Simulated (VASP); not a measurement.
Input of a VASP 6.6.1 run:

Contents of INCAR:

```
  ALGO = Normal
  EDIFF = 1E-6
  ENCUT = 600
  GGA = PE
  GGA_COMPAT = F
  ISIF = 2
  ISMEAR = 0
  LASPH = T
  LCHARG = T
  LELF = T
  LREAL = F
  LVHAR = T
  LWAVE = F
  NBANDS = 49
  NELM = 120
  PREC = Accurate
  SIGMA = 0.1
```

KPOINTS

```
k-points
0
Gamma
  3 3 4
```

File POSCAR:

```
Zr2Pb3C3
1.0
    6.9544448939      0.0000000000      0.0000000000
   -3.4772224469      6.0227259473      0.0000000000
    0.0000000000      0.0000000000      4.0315501625
Zr Pb C
2 3 3
Direct
    0.3333333333      0.6666666667      0.0000000000
    0.6666666667      0.3333333333      0.0000000000
    0.5000000000      0.0000000000      0.5000000000
    0.0000000000      0.5000000000      0.5000000000
    0.5000000000      0.5000000000      0.5000000000
    0.0000000000      0.0000000000      0.5000000000
    0.0000000000      0.0000000000      0.1668910102
    0.0000000000      0.0000000000      0.8331089898
```

Potentials or basis: VASP PAW PBE potentials, release 64 (Zr_sv, Pb_d, C).

The run is started by

```console
$ cat potpaw_PBE.64/Zr_sv/POTCAR potpaw_PBE.64/Pb_d/POTCAR potpaw_PBE.64/C/POTCAR > POTCAR
$ mpirun -np 1 vasp_std > vasp.out
```

**Question.** Estimate the largest force.

**Answer.** 0.463 eV/Å.

**Question.** Estimate the band gap on the k mesh.

**Answer.** Zero (bands 39 and 40 overlap by 1.42 eV).

Stress tensor (GPa, compression positive):
```
5.84 0.00 0.00
0.00 5.84 0.00
0.00 0.00 1.12
```

Caveat: the k points lie up to 0.39 Å⁻¹ apart, too coarse for converged energies and pressures of a metal; spin-orbit coupling is left out, which moves the levels of the heavy elements.

Run time: the PBE single point behind this (8 atoms in its input) took 4 min on one MPI rank of Intel Xeon 8259CL. The host was shared, so the time is rough.
